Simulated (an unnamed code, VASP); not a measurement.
Two plane-wave programs on Al

INCAR

```
SYSTEM = Al
  PREC = Accurate
  ENCUT = 520
  EDIFF = 1E-7
  ISMEAR = 0
  SIGMA = 0.15
  LREAL = .FALSE.
  LASPH = .TRUE.
  NELM = 60
  ALGO = Normal
  ISIF = 2
  LWAVE = .FALSE.
  LCHARG = .FALSE.
  GGA = PS
  NBANDS = 8
```

Contents of KPOINTS:

```
regular mesh
0
G
  20 20 20
  0 0 0
```

The input POSCAR:

```
Al
1.0
   -1.5912186900      1.6031528302      1.6031528302
    1.5912186900     -1.5792845498      1.5792845498
    1.5912186900      1.5792845498     -1.5792845498
Al
1
Direct
    0.0000000000      0.0000000000      0.0000000000
```

Input for the unnamed code:

```yaml
crystal:
  lattice:
    - [-1.59121869, 1.6031528302, 1.6031528302]
    - [1.59121869, -1.5792845498, 1.5792845498]
    - [1.59121869, 1.5792845498, -1.5792845498]
  atoms:
    - { symbol: Al, position: [0.0, 0.0, 0.0] }
basis:
  ecutwfc: 420
kpoints:
  mp_grid: { grid: [20, 20, 20] }
hamiltonian:
  xc: pbesol
scf:
  occupations: { method: gaussian, width: 0.15 }
output:
  forces: true
  stress: true
  eigenvalues: true
```

Change from the starting cell: strain +0.0150 x Voigt [0, 0, 0, 1, 0, 0], atoms carried along.

Alike in both runs: task single point; functional PBEsol; k mesh 20 × 20 × 20; occupations gaussian, width 0.15 eV; no spin polarisation.

|  | VASP | unnamed code |
| --- | --- | --- |
| version | VASP 6.6.1 | unnamed code |
| potentials or method | VASP PAW PBE potentials, release 64 (Al) | scalar-relativistic, plane waves, PAW |
| plane-wave cutoff (eV) | 520 | 420 |
| valence electrons in the cell | 3 | 3 |

|  | VASP | unnamed code | unnamed code less VASP |
| --- | --- | --- | --- |
| gap on the k mesh at the Fermi level (eV) | none | none | - |
| pressure (GPa) | 2.3 | 2.2 | -0.07 |
| traceless stress, the component that is largest in VASP (GPa) | -0.64 | -0.63 | +0.004 |

VASP's potentials were made for PBE, not for PBEsol. A gap of «none» marks a metal or a gap that the smearing closes. The functional is the same, so the differences come from potentials, cutoffs and numerics.

How long it took:

- unnamed code: 4.3 s of wall time on 1 thread of an Intel Xeon Platinum 8488C (Sapphire Rapids), started by `dft run input.yaml --threads 1 --pin off --max-ram 2560MiB --backend cpu --events-out ev --progress --plain --runs-dir out`.

Each run was timed once on a host shared with other jobs, which can slow it. A run may also have computed things that aren't shown. The unnamed code was a development build. These times show the scale of the cost.
